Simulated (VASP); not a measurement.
# Si7GeO15 (a cell with a defect) (vacancy hop of O beside Ge) in VASP: notebook

Si7GeO15 (a cell with a defect) (vacancy hop of O beside Ge) is run at these levels: PBE; tasks: single point.

All numbers are computed with VASP 6.6.1; they aren't measurements. Logs are shortened: lines on timing, memory, paths and dates and some standing lists are left out, and cuts for length are marked.

### Step 1. The cell of the first run

The cell holds a defect, 23 atoms: a = 8.726 Å, b = 8.726 Å, c = 7.186 Å, α = 65.69°, β = 65.69°, γ = 48.63°.

### Step 2. Single point, PBE

INCAR reads:

```
PREC = Accurate ; ENCUT = 520
EDIFF = 1E-6 ; ISMEAR = -1
SIGMA = 0.01 ; LREAL = F
LASPH = T ; NELM = 120
ALGO = Normal ; ISIF = 2
LWAVE = F ; LCHARG = T
GGA = PE ; LELF = T
LVHAR = T ; NBANDS = 83
GGA_COMPAT = F
```

KPOINTS reads:

```
regular mesh
0
Gamma
  1 1 1
```

POSCAR reads:

```
Si7GeO15
1.0
    0.0000000000      5.0813926900      7.0944098900
    5.0813926900      0.0000000000      7.0944098900
    5.0813926900      5.0813926900      0.0000000000
Si Ge O
7 1 15
Direct
    0.2579090109      0.2461275577      0.4995760675
    0.7409384290      0.7635659792      0.9912891142
    0.1230181792      0.6248236001      0.1178984690
    0.6162795022      0.1563660756      0.6274708832
    0.3911029848      0.8593696251      0.3779605594
    0.8769027563      0.3686561165      0.8687195772
    0.0029887894      0.0095979315      0.2545103338
    0.5177661070      0.4454947441      0.7362612325
    0.0239039475      0.3379031510      0.6368753070
    0.5070975210      0.8707697832      0.1330251006
    1.0616450595      0.8134514482      0.1959254509
    0.3943008906      0.2225686079      0.6255895973
    0.9060608918      0.6724628581      1.1248124359
    0.1612812825      0.9311886458      0.3903490413
    0.6811577977      0.3752126578      0.8885461526
    0.0123142559      0.1746896922      0.0434101625
    0.5338746263      0.6232228125      0.5036564089
    0.3698464777      0.0162946703      0.4694917730
    0.8010077760      0.5837834913      0.9029865313
    0.2622712277      0.6075688167      0.8827115759
    0.7665372099      0.1315936436      0.3976866567
    0.2514613079      0.4039806385      0.2763095017
    0.7399164713      0.9457047998      0.7939464819
```

Potentials or basis: VASP PAW PBE potentials, release 64 (Si, Ge_d, O).

The run is started by

```sh
$ cat potpaw_PBE.64/Si/POTCAR potpaw_PBE.64/Ge_d/POTCAR potpaw_PBE.64/O/POTCAR > POTCAR
$ mpirun -np 1 vasp_gam > vasp.out
```

OUTCAR:

```text
PREC = Accurate
   ENCUT = 520
   EDIFF = 1E-6
   ISMEAR = -1
   LREAL = F
   LASPH = T
   NELM = 120
   ISIF = 2
   GGA = PE

 ion  position               nearest neighbor table
   1  0.258  0.246  0.500-   9 1.62  18 1.62  22 1.62  12 1.64   6 3.10   4 3.13   3 3.14   5 3.15

   2  0.741  0.764  0.991-  19 1.61  13 1.62  10 1.62  23 1.63   5 3.05   3 3.11   4 3.13
   3  0.123  0.625  0.118-  20 1.62  22 1.63  11 1.63  13 1.63   2 3.11   1 3.14
   4  0.616  0.156  0.627-  23 1.61  12 1.62  21 1.62   8 2.43   1 3.13   2 3.13   7 3.14
   5  0.391  0.859  0.378-  17 1.62  18 1.63  10 1.63  14 1.63   2 3.05   7 3.10   1 3.15
   6  0.877  0.369  0.869-  15 1.62  19 1.62   9 1.63  16 1.63   7 3.08   1 3.10
   7  0.003  0.010  0.255-  11 1.62  16 1.62  14 1.62  21 1.64   6 3.08   5 3.10   4 3.14
   8  0.518  0.445  0.736-  17 1.78  15 1.78  20 1.79   4 2.43
   9  0.024  0.338  0.637-   1 1.62   6 1.63
  10  0.507  0.871  0.133-   2 1.62   5 1.63
  11  0.062  0.813  0.196-   7 1.62   3 1.63
  12  0.394  0.223  0.626-   4 1.62   1 1.64
  13  0.906  0.672  0.125-   2 1.62   3 1.63
  14  0.161  0.931  0.390-   7 1.62   5 1.63
  15  0.681  0.375  0.889-   6 1.62   8 1.78
  16  0.012  0.175  0.043-   7 1.62   6 1.63
  17  0.534  0.623  0.504-   5 1.62   8 1.78
  18  0.370  0.016  0.469-   1 1.62   5 1.63
  19  0.801  0.584  0.903-   2 1.61   6 1.62
  20  0.262  0.608  0.883-   3 1.62   8 1.79
  21  0.767  0.132  0.398-   4 1.62   7 1.64
  22  0.251  0.404  0.276-   1 1.62   3 1.63
  23  0.740  0.946  0.794-   4 1.61   2 1.63

  LATTYP: Found a body centered tetragonal cell.
 ALAT       =     7.1861744579
 C/A-ratio  =     1.9744608015

  Lattice vectors:

 A1 = (  -5.0813926900,   0.0000000000,   7.0944098900)
 A2 = (   5.0813926900,   0.0000000000,   7.0944098900)
 A3 = (   0.0000000000,   5.0813926900,  -7.0944098900)

Analysis of symmetry for initial positions (statically):
=====================================================================
 Subroutine PRICEL returns:
 Original cell was already a primitive cell.

 Routine SETGRP: Setting up the symmetry group for a
 body centered tetragonal supercell.

 Subroutine GETGRP returns: Found  1 space group operations
 (whereof  1 operations were pure point group operations)
 out of a pool of 16 trial point group operations.

The static configuration has the point symmetry C_1 .

Analysis of symmetry for dynamics (positions and initial velocities):
=====================================================================
 Subroutine PRICEL returns:
 Original cell was already a primitive cell.

 Routine SETGRP: Setting up the symmetry group for a
 body centered tetragonal supercell.

 Subroutine GETGRP returns: Found  1 space group operations
 (whereof  1 operations were pure point group operations)
 out of a pool of 16 trial point group operations.

The dynamic configuration has the point symmetry C_1 .

 Subroutine INISYM returns: Found  1 space group operations
 (whereof  1 operations are pure point group operations),
 and found     1 'primitive' translations

----------------------------------------------------------------------------------------

                                     Primitive cell

  volume of cell :     366.3632

  direct lattice vectors                    reciprocal lattice vectors
     0.000000000  5.081392690  7.094409890    -0.098398221  0.098398221  0.070478025
     5.081392690  0.000000000  7.094409890     0.098398221 -0.098398221  0.070478025
     5.081392690  5.081392690  0.000000000     0.098398221  0.098398221 -0.070478025

  length of vectors
     8.726465685  8.726465685  7.186174458     0.155985806  0.155985806  0.155985806

  position of ions in fractional coordinates (direct lattice)
     0.257909011  0.246127558  0.499576068
     0.740938429  0.763565979  0.991289114
     0.123018179  0.624823600  0.117898469
     0.616279502  0.156366076  0.627470883
     0.391102985  0.859369625  0.377960559
     0.876902756  0.368656116  0.868719577
[... 15 lines left out ...]
     0.251461308  0.403980639  0.276309502
     0.739916471  0.945704800  0.793946482

  ion indices of the primitive-cell ions
   primitive index   ion index
                 1           1
                 2           2
                 3           3
                 4           4
                 5           5
                 6           6
[... 15 lines left out ...]
                22          22
                23          23

----------------------------------------------------------------------------------------

 KPOINTS: regular mesh

Automatic generation of k-mesh.
 Grid dimensions read from file:
 generate k-points for:    1    1    1

 Generating k-lattice:

  Cartesian coordinates                     Fractional coordinates (reciprocal lattice)
    -0.098398221  0.098398221  0.070478025     1.000000000  0.000000000  0.000000000
     0.098398221 -0.098398221  0.070478025     0.000000000  1.000000000  0.000000000
     0.098398221  0.098398221 -0.070478025    -0.000000000 -0.000000000  1.000000000

  Length of vectors
     0.155985806  0.155985806  0.155985806

  Shift w.r.t. Gamma in fractional coordinates (k-lattice)
     0.000000000  0.000000000  0.000000000

 Subroutine IBZKPT returns following result:
 ===========================================

 Found      1 irreducible k-points:

 Following reciprocal coordinates:
            Coordinates               Weight
  0.000000  0.000000  0.000000      1.000000
   k-points           NKPTS =      1   k-points in BZ     NKDIM =      1   number of bands    NBANDS=     83
   number of dos      NEDOS =    301   number of ions     NIONS =     23
   total plane-waves  NPLWV = 264600
   dimension x,y,z NGX =    70 NGY =   70 NGZ =   54
   dimension x,y,z NGXF=   140 NGYF=  140 NGZF=  108
   ions per type =               7   1  15
   NGX,Y,Z   is equivalent  to a cutoff of  13.34, 13.34, 12.49 a.u.
   NGXF,Y,Z  is equivalent  to a cutoff of  26.67, 26.67, 24.98 a.u.
 SYSTEM =  unknown system
   PREC   = accura    normal or accurate (medium, high low for compatibility)
   ISTART =      0    job   : 0-new  1-cont  2-samecut
   ICHARG =      2    charge: 1-file 2-atom 10-const
   ISPIN  =      1    spin polarized calculation?
   LNONCOLLINEAR =      F non collinear calculations
   LSORBIT =      F    spin-orbit coupling
   LASPH  =      T    aspherical Exc in radial PAW
   ENCUT  =  520.0 eV  38.22 Ry    6.18 a.u.  16.23 16.23 13.36*2*pi/ulx,y,z
   NELM   =    120;   NELMIN=  2; NELMDL= -5     # of ELM steps
   EDIFF  = 0.1E-05   stopping-criterion for ELM
   LREAL  =      F    real-space projection
   EDIFFG = 0.1E-04   stopping-criterion for IOM
   NSW    =      0    number of steps for IOM
   IBRION =     -1    ionic relax: 0-MD 1-quasi-New 2-CG
   NFREE  =      0    steps in history (QN), initial steepest desc. (CG)
   ISIF   =      2    stress and relaxation
   ISYM   =      2    0-nonsym 1-usesym 2-fastsym
   POTIM  = 0.5000    time-step for ionic-motion
   TEBEG  =    0.0;   TEEND  =   0.0 temperature during run
   PSTRESS=    0.0 pullay stress
   NELECT =     132.0000    total number of electrons
   NUPDOWN=      -1.0000    fix difference up-down
   EMIN   =  10.00;   EMAX   =-10.00  energy-range for DOS
   EFERMI =   0.00;   METHOD = LEGACY
   ISMEAR =    -1;   SIGMA  =   0.01  broadening in eV -4-tet -1-fermi 0-gaus
   EFERMI_NEDOS =   21; number of points for ismear=-14 and -15
   IALGO  =     38    algorithm
   IMIX   =      4    mixing-type and parameters
     AMIX     =   0.40;   BMIX     =  1.00
     AMIX_MAG =   1.60;   BMIX_MAG =  1.00
  volume/ion in A,a.u.               =      15.93       107.49
  Fermi-wavevector in a.u.,A,eV,Ry     =   1.164919  2.201377 18.463584  1.357035
  Thomas-Fermi vector in A             =   2.301451
   LORBIT       =      0    0 simple, 1 ext, 2 COOP (PROOUT), +10 PAW based schemes
   GGA     = PE    functional components
   LHFCALC =     F    Hartree Fock is set to
   AEXX    =    0.0000 exact exchange contribution
   IVDW    =     0    specifies the selected vdW correction
   LEPSILON=     F    determine dielectric tensor
   LRPA    =     F    only Hartree local field effects (RPA)
 non-spin polarized calculation
  energy-cutoff  :      520.00
  volume of cell :      366.36
 maximum number of plane-waves:      4932
 NGX is ok and might be reduce to    70
   NGX = 33   NGY = 33   NGZ = 27

 number of electron     132.0000014 magnetization

 Free energy of the ion-electron system (eV)
  ---------------------------------------------------
  ext. energy  EPLUGINS =         0.00000000
  ---------------------------------------------------
  free energy    TOTEN  =      -176.72127269 eV

  energy without entropy =     -176.72127269  energy(sigma->0) =     -176.72127269

 E-fermi :   0.0155     XC(G=0):  -8.0442

 val. band max:       -0.3315361633   @ k =   0.0000   0.0000   0.0000
 cond. band min:       5.3730355296   @ k =   0.0000   0.0000   0.0000
 fundamental gap:      5.7045716930
 Fermi energy:         0.0155497914

 k-point     1 :       0.0000    0.0000    0.0000
  band No.  band energies     occupation
      1     -23.2551      2.00000
      2     -23.2432      2.00000
      3     -23.0152      2.00000
      4     -23.0017      2.00000
      5     -22.9856      2.00000
      6     -19.6206      2.00000
[... 70 lines left out ...]
     77       8.8834      0.00000
     78       9.0027      0.00000
 [bands above 78 left out]

------------------------ aborting loop because EDIFF is reached ----------------------------------------

  FORCE on cell =-STRESS in cart. coord.  units (eV):
  Direction    XX          YY          ZZ          XY          YZ          ZX
  --------------------------------------------------------------------------------------
  -------------------------------------------------------------------------------------
  Total       -0.9013969      1.0997368      2.1130827     -0.0743701     -0.3641985     -1.5173970
  in kB       -3.9419840      4.8093630      9.2409216     -0.3252348     -1.5927110     -6.6358720
  external PRESSURE =       3.3694335 kB  Pullay stress =       0.0000000 kB

 VOLUME and BASIS-vectors are now :
 -----------------------------------------------------------------------------
  energy-cutoff  :      520.00
  volume of cell :      366.36
      direct lattice vectors                 reciprocal lattice vectors
     0.000000000  5.081392690  7.094409890    -0.098398221  0.098398221  0.070478025
     5.081392690  0.000000000  7.094409890     0.098398221 -0.098398221  0.070478025
     5.081392690  5.081392690  0.000000000     0.098398221  0.098398221 -0.070478025

 POSITION                                       TOTAL-FORCE (eV/Angst)
 -----------------------------------------------------------------------------------
      3.78921      3.84908      3.57584        -0.002687      0.025327      0.015992
      8.91711      8.80213     10.67357        -0.028482     -0.007033      0.011970
      3.77406      1.22419      5.30550         0.037377      0.023147     -0.005121
      3.98298      6.31998      5.48146         0.055635      0.005225      0.036928
      6.28736      3.90791      8.87137         0.022319     -0.006943      0.007556
      6.28759      8.87019      8.83651         0.008898      0.006173      0.037790
[... 15 lines left out ...]
      3.45682      2.68181      4.64997         0.016241     -0.018212     -0.000785
      8.83985      7.79416     11.95849         0.003286      0.010343     -0.019638
 -----------------------------------------------------------------------------------
    total drift:                                0.000815     -0.000008     -0.000209

  FREE ENERGIE OF THE ION-ELECTRON SYSTEM (eV)
  ---------------------------------------------------
  free  energy   TOTEN  =      -176.7212726915 eV

  energy  without entropy=     -176.7212726915  energy(sigma->0) =     -176.72127269
```

It took 49 s on 1 thread of Intel Xeon 6975P-C (Granite Rapids), shared host; peak memory 0.56 GiB.

What came out:

| Property | Result |
| --- | --- |
| Free energy | -176.7213 eV |
| Pressure | 0.3 GPa |
| Largest force | 0.095 eV/Å |
| Band gap on the k mesh | 5.70 eV |

Forces on the atoms (eV/Å):
```
Si  -0.003  0.025  0.016
Si  -0.028 -0.007  0.012
Si   0.037  0.023 -0.005
Si   0.056  0.005  0.037
Si   0.022 -0.007  0.008
Si   0.009  0.006  0.038
Si   0.005 -0.001 -0.018
Ge   0.016 -0.003  0.019
O    0.000  0.004 -0.007
O    0.004  0.008 -0.006
O   -0.016 -0.005 -0.011
O   -0.012 -0.026 -0.011
O   -0.006 -0.010  0.012
O   -0.010  0.008  0.011
O   -0.018 -0.077 -0.038
O    0.002 -0.007 -0.005
O    0.008  0.063 -0.070
O   -0.004 -0.020  0.000
O    0.014  0.007 -0.004
O   -0.073  0.015  0.033
O   -0.023  0.006  0.010
O    0.016 -0.018 -0.001
O    0.003  0.010 -0.020
```

Stress tensor (GPa, compression positive):
```
-0.39 -0.03 -0.66
-0.03  0.48 -0.16
-0.66 -0.16  0.92
```

Caveat: the k points lie up to 0.98 Å⁻¹ apart.

[end of part 1 of 2]
